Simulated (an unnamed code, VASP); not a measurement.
## One calculation of PbO2, two programs

INCAR

```
SYSTEM = PbO2
  ALGO = Normal
  EDIFF = 1E-6
  ENCUT = 520
  GGA = PE
  ISIF = 2
  ISMEAR = 0
  IVDW = 12
  LASPH = .TRUE.
  LCHARG = .FALSE.
  LREAL = .FALSE.
  LWAVE = .FALSE.
  NBANDS = 20
  NELM = 60
  PREC = Accurate
  SIGMA = 0.1
```

Contents of KPOINTS:

```
k-points
0
G
  8 8 4
  0 0 0
```

File POSCAR:

```
PbO2
1.0
    2.5653766704     -1.4811388604     -0.0004039052
    2.5653766704      1.4811388604     -0.0004039052
   -1.6922295357      0.0000000000      4.7182024739
Pb O
1 2
Direct
    0.0000000000      0.0000000000      0.0000000000
    0.7359720354      0.7359720354      0.2101184387
    0.2640279646      0.2640279646      0.7898815613
```

Input for the unnamed code:

```yaml
crystal:
  lattice:
    - [2.5653766704, -1.4811388604, -0.0004039052]
    - [2.5653766704, 1.4811388604, -0.0004039052]
    - [-1.6922295357, 0.0, 4.7182024739]
  atoms:
    - { symbol: Pb, position: [0.0, 0.0, 0.0] }
    - { symbol: O, position: [0.7359720354, 0.7359720354, 0.2101184387] }
    - { symbol: O, position: [0.2640279646, 0.2640279646, 0.7898815613] }
basis:
  ecutwfc: 420
kpoints:
  mp_grid: { grid: [8, 8, 4] }
hamiltonian:
  xc: pbe
  dispersion: d3bj
scf:
  occupations: { method: gaussian, width: 0.1 }
output:
  forces: true
  stress: true
  eigenvalues: true
```

Alike in both runs: task single point; functional PBE; dispersion D3(BJ); k mesh 8 × 8 × 4; occupations gaussian, width 0.1 eV; no spin polarisation.

|  | VASP | unnamed code |
| --- | --- | --- |
| version | VASP 6.6.1 | unnamed code |
| potentials or method | VASP PAW PBE potentials, release 64 (Pb_d, O), cutoff 520 eV | scalar-relativistic, plane waves, PAW |
| valence electrons in the cell | 26 | 26 |

The unnamed code gave:

```
gap on the k mesh at the Fermi level (eV) : 2.58
least direct gap on the mesh (eV)         : 2.63
rms of the force components (eV/Å)        : 2.808
```

Task: Estimate VASP's values.

Result: gap on the k mesh at the Fermi level (eV): 2.57; least direct gap on the mesh (eV): 2.62; rms of the force components (eV/Å): 2.831.

Atom by atom the forces differ by 0.022 eV/Å (rms over components).

Spin-orbit coupling is off throughout.
